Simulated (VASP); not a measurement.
# Ta in VASP: relaxation of the atoms with PBEsol

Aim: the relaxation of the atoms of Ta with PBEsol.

Everything below comes from runs of VASP 6.6.1. Logs are shortened: lines on timing, memory, paths and dates and some standing lists are left out, and cuts for length are marked.

## 1. The cell of the first run

The cell holds a slab with vacuum, 4 atoms: a = 2.841 Å, b = 2.841 Å, c = 23.959 Å, α = 90.00°, β = 90.00°, γ = 109.47°.

## 2. Relaxation of the atoms, PBEsol

Contents of INCAR:

```
PREC = Accurate
ENCUT = 520
EDIFF = 1E-6
ISMEAR = 0
SIGMA = 0.1
LREAL = F
LASPH = T
NELM = 60
ALGO = Fast
ISIF = 2
LWAVE = F
LCHARG = F
LDIPOL = T
IDIPOL = 3
DIPOL = 0.5 0.5 0.500
GGA = PS
IBRION = 2
NSW = 90
EDIFFG = -0.03
```

Contents of KPOINTS:

```
regular mesh
0
Gamma
  11 11 1
```

Contents of POSCAR:

```
Ta
1.0
    2.8410132458      0.0000000000      0.0000000000
   -0.9470044153      2.6785329754      0.0000000000
    0.0000000000      0.0000000000     23.9590328047
Ta
4
Selective dynamics
Direct
    0.5000000000      0.5000000000      0.3547722510  F F F
    0.0000000000      0.0000000000      0.4515907503  F F F
    0.5000000000      0.5000000000      0.5484092497  T T T
    0.0000000000      0.0000000000      0.6452277490  T T T
```

Potentials or basis: VASP PAW PBE potentials, release 64 (Ta_pv).

Command:

```sh
> cat potpaw_PBE.64/Ta_pv/POTCAR > POTCAR
> mpirun -np 1 vasp_std > vasp.out
```

OUTCAR:

```text
PREC = Accurate
   ENCUT = 520
   EDIFF = 1E-6
   ISMEAR = 0
   LREAL = F
   LASPH = T
   NELM = 60
   ISIF = 2
   GGA = PS
   IBRION = 2
   NSW = 90
   EDIFFG = -0.03

 ion  position               nearest neighbor table
   1  0.500  0.500  0.355-   2 2.84   2 2.84   2 3.28   2 3.28
   2  0.000  0.000  0.452-   1 2.84   1 2.84   3 2.84   3 2.84   1 3.28   1 3.28   3 3.28   3 3.28

   3  0.500  0.500  0.548-   4 2.84   4 2.84   2 2.84   2 2.84   4 3.28   4 3.28   2 3.28   2 3.28

   4  0.000  0.000  0.645-   3 2.84   3 2.84   3 3.28   3 3.28

  LATTYP: Found a base centered orthorhombic cell.
 ALAT       =     3.2805195245
 B/A-ratio  =     1.4142135624
 C/A-ratio  =     7.3034263708

  Lattice vectors:

 A1 = (   2.8410132458,   0.0000000000,   0.0000000000)
 A2 = (  -0.9470044153,   2.6785329754,   0.0000000000)
 A3 = (   0.0000000000,   0.0000000000,  23.9590328047)

Analysis of symmetry for initial positions (statically):
=====================================================================
 Subroutine PRICEL returns:
 Original cell was already a primitive cell.

 Routine SETGRP: Setting up the symmetry group for a
 base centered orthorhombic supercell.

 Subroutine GETGRP returns: Found  8 space group operations
 (whereof  4 operations were pure point group operations)
 out of a pool of  8 trial point group operations.

The static configuration has the point symmetry C_2v.
 The point group associated with its full space group is D_2h.

Analysis of symmetry for dynamics (positions and initial velocities):
=====================================================================
 Subroutine PRICEL returns:
 Original cell was already a primitive cell.

 Routine SETGRP: Setting up the symmetry group for a
 base centered orthorhombic supercell.

 Subroutine GETGRP returns: Found  8 space group operations
 (whereof  4 operations were pure point group operations)
 out of a pool of  8 trial point group operations.

The dynamic configuration has the point symmetry C_2v.
 The point group associated with its full space group is D_2h.

Analysis of constrained symmetry for selective dynamics:
=====================================================================
 Subroutine PRICEL returns:
 Original cell was already a primitive cell.

 Routine SETGRP: Setting up the symmetry group for a
[... 152 lines left out ...]

 number of electron      44.0000007 magnetization

 Free energy of the ion-electron system (eV)
  ---------------------------------------------------
  ext. energy  EPLUGINS =         0.00000000
  ---------------------------------------------------
  free energy    TOTEN  =       -47.72166960 eV

  energy without entropy =      -47.69692160  energy(sigma->0) =      -47.70929560

------------------------ aborting loop because EDIFF is reached ----------------------------------------

  FORCE on cell =-STRESS in cart. coord.  units (eV):
  Direction    XX          YY          ZZ          XY          YZ          ZX
  --------------------------------------------------------------------------------------
  -------------------------------------------------------------------------------------
  Total       -4.5558596     -4.5203976     -2.6488173      0.0501508      0.0000000      0.0000000
  in kB      -40.0351419    -39.7235160    -23.2767882      0.4407055      0.0000000      0.0000000
  external PRESSURE =     -34.3451487 kB  Pullay stress =       0.0000000 kB
[... 217 lines left out ...]
 number of electron      44.0000005 magnetization

------------------------ aborting loop because EDIFF is reached ----------------------------------------

 vacuum level on the upper side and lower side of the slab       (xc-potential included)        -0.052         0.038

  FORCE on cell =-STRESS in cart. coord.  units (eV):
  Direction    XX          YY          ZZ          XY          YZ          ZX
  --------------------------------------------------------------------------------------
  -------------------------------------------------------------------------------------
  Total       -3.3564484     -3.2572043     -0.8808403      0.1403524      0.0000000      0.0000000
  in kB      -29.4951780    -28.6230587     -7.7404863      1.2333630      0.0000000      0.0000000
  external PRESSURE =     -21.9529076 kB  Pullay stress =       0.0000000 kB
[... 19 lines left out ...]
  FREE ENERGIE OF THE ION-ELECTRON SYSTEM (eV)
  ---------------------------------------------------
  free  energy   TOTEN  =       -47.7488659353 eV

  energy  without entropy=      -47.7250870182  energy(sigma->0) =      -47.73697648

 dipolmoment           0.000000      0.000000      0.004232 electrons x Angstroem

--------------------------------------- Ionic step        8  -------------------------------------------

 number of electron      44.0000007 magnetization

 dipolmoment           0.000000      0.000000     -0.003291 electrons x Angstroem

 Free energy of the ion-electron system (eV)
  ---------------------------------------------------
  ext. energy  EPLUGINS =         0.00000000
  ---------------------------------------------------
  free energy    TOTEN  =       -47.74986801 eV

  energy without entropy =      -47.72604987  energy(sigma->0) =      -47.73795894

 E-fermi :  -0.6927     XC(G=0):  -5.8632

 val. band max:       -0.7031555182   @ k =   0.1818   0.0909   0.0000
 cond. band min:      -0.6905326234   @ k =  -0.3636   0.1818   0.0000
 fundamental gap:      0.0126228948
 Fermi energy:        -0.6927055609

 k-point     1 :       0.0000    0.0000    0.0000
  band No.  band energies     occupation
      1     -35.0538      2.00000
      2     -34.9092      2.00000
      3     -34.3700      2.00000
      4     -34.3112      2.00000
      5     -34.2828      2.00000
      6     -34.0679      2.00000
[... 685 lines left out ...]
     25       0.1455      0.00000
     26       0.4752      0.00000

 [... further k-points ...]

------------------------ aborting loop because EDIFF is reached ----------------------------------------

 vacuum level on the upper side and lower side of the slab       (xc-potential included)        -0.211        -0.113

  FORCE on cell =-STRESS in cart. coord.  units (eV):
  Direction    XX          YY          ZZ          XY          YZ          ZX
  --------------------------------------------------------------------------------------
  -------------------------------------------------------------------------------------
  Total       -3.5486780     -3.4751702     -1.2461047      0.1039558      0.0000000      0.0000000
  in kB      -31.1844176    -30.5384592    -10.9502886      0.9135232      0.0000000      0.0000000
  external PRESSURE =     -24.2243885 kB  Pullay stress =       0.0000000 kB
[... 19 lines left out ...]
  FREE ENERGIE OF THE ION-ELECTRON SYSTEM (eV)
  ---------------------------------------------------
  free  energy   TOTEN  =       -47.7498680122 eV

  energy  without entropy=      -47.7260498668  energy(sigma->0) =      -47.73795894

 reached required accuracy - stopping structural energy minimisation

 vacuum level on the upper side and lower side of the slab         4.004         4.105
```

It took 23 min on 1 thread of Oxide Virtual Turin-like, shared host; peak memory 0.37 GiB.

Results:

```
Free energy               : -47.7499 eV
Energy gained by relaxing : 7.0 meV/atom
Ionic steps               : 8
Band gap on the k mesh    : zero (bands 22 and 23 overlap by 1.84 eV)
```

The path:
| step | energy change (eV) | largest force on free atoms (eV/Å) | pressure (GPa) |
| --- | --- | --- | --- |
| 1 | 0.0000 | 0.5109 | -3.43 |
| 2 | -0.0163 | 0.3366 | -3.21 |
| 3 | -0.0221 | 0.1249 | -2.95 |
| 4 | -0.0221 | 0.1389 | -2.94 |
| 5 | -0.0237 | 0.1198 | -2.87 |
| 6 | -0.0270 | 0.0691 | -2.65 |
| 7 | -0.0272 | 0.0580 | -2.20 |
| 8 | -0.0282 | 0.0155 | -2.42 |

Final structure:
```
Ta
1.0
     2.84101    0.00000    0.00000
    -0.94700    2.67853    0.00000
     0.00000    0.00000   23.95903
Ta
4
Direct
  0.50000 0.50000 0.35477
  0.00000 0.00000 0.45159
  0.50000 0.50000 0.54823
  0.00000 0.00000 0.64081
```

Levels at points of the mesh, in eV from the Fermi level:
```csv
k point,band 18,band 19,band 20,band 21,band 22,band 23,band 24,band 25,band 26
"(0.00, 0.00, 0.00)",-1.16,-0.56,-0.35,-0.24,0.39,0.41,0.58,0.99,1.38
```

Caveat: the PAW data sets were made with another functional, which shifts forces and pressure a little; spin-orbit coupling is left out, which moves the levels of the heavy elements.
